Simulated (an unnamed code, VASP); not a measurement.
**One calculation of GaP, two programs**

```
Ga P
1.0
     0.00000    2.38073    3.57109
     2.38073    0.00000    3.57109
     2.38073    2.38073    0.00000
Ga P
1 1
Direct
  0.00000 0.00000 0.00000
  0.75000 0.75000 0.75000
```

Alike in both runs: task single point; functional r2SCAN; k mesh 10 × 10 × 10; occupations gaussian, width 0.05 eV; no spin polarisation.

```csv
,VASP,unnamed code
version,VASP 6.6.1,unnamed code
potentials or method,"VASP PAW PBE potentials, release 64 (Ga_d, P)","scalar-relativistic, plane waves, PAW"
plane-wave cutoff (eV),520,500
valence electrons in the cell,18,18
```

|  | VASP | unnamed code | unnamed code less VASP |
| --- | --- | --- | --- |
| gap on the k mesh at the Fermi level (eV) | none | none | - |
| pressure (GPa) | -1.1 | -1.1 | +0.04 |
| traceless stress, the component that is largest in VASP (GPa) | -22.28 | -22.28 | -0.005 |

VASP's potentials were made for PBE, not for r2SCAN. A gap of «none» marks a metal or a gap that the smearing closes. With one functional, cell and mesh, what is left measures potentials, basis and numerics.

Cost of the runs:

|  | VASP | unnamed code |
| --- | --- | --- |
| wall time | not given | 31 s |
| run on | 1 core | 1 thread |
| processor | Intel Xeon 6975P-C (Granite Rapids) | Intel Xeon at 2.5 GHz (Skylake/Cascade Lake) |
| launch command | `mpirun -np 1 vasp_std > vasp.out` | `dft run input.yaml --threads 1 --pin off --max-ram 2560MiB --backend cpu --events-out ev --progress --plain --runs-dir out` |

Each time is that of a single run on a shared host, so it is rough. A run may also have computed things that aren't shown. The unnamed code was a development build.
